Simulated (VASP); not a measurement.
Input of a VASP 6.6.1 run:

INCAR

```
PREC = Accurate
ENCUT = 520
EDIFF = 1E-6
ISMEAR = -1
SIGMA = 0.1
LREAL = False
LASPH = True
NELM = 100
ALGO = Normal
ISIF = 2
LWAVE = False
LCHARG = False
GGA = PE
NBANDS = 19
```

The input KPOINTS:

```
regular mesh
0
Gamma
  14 14 14
```

POSCAR

```
Hg
1.0
   -3.0071116886      3.0071116886      1.6012935410
    3.0071116886     -3.0071116886      1.6012935410
    3.0071116886      3.0071116886     -1.6012935410
Hg
2
Direct
   -0.3750000000     -0.1250000000     -0.2500000000
    0.3750000000      0.1250000000      0.2500000000
```

Potentials or basis: VASP PAW PBE potentials, release 64 (Hg).

The run is started by

```console
$ cat potpaw_PBE.64/Hg/POTCAR > POTCAR
$ mpirun -np 1 vasp_std > vasp.out
```

Task: What does it give for the pressure?

Result: 0.2 GPa.

Task: What does it give for the band gap on the k mesh?

Result: Zero (bands 12 and 13 overlap by 2.92 eV).

Caveat: spin-orbit coupling is left out, which moves the levels of the heavy elements.

Timing: the PBE single point behind this (2 atoms in its input) took 3.1 min (wall time) on one MPI rank of AMD EPYC 9R14 (Zen 4). The host was shared with other jobs, which can slow a run.
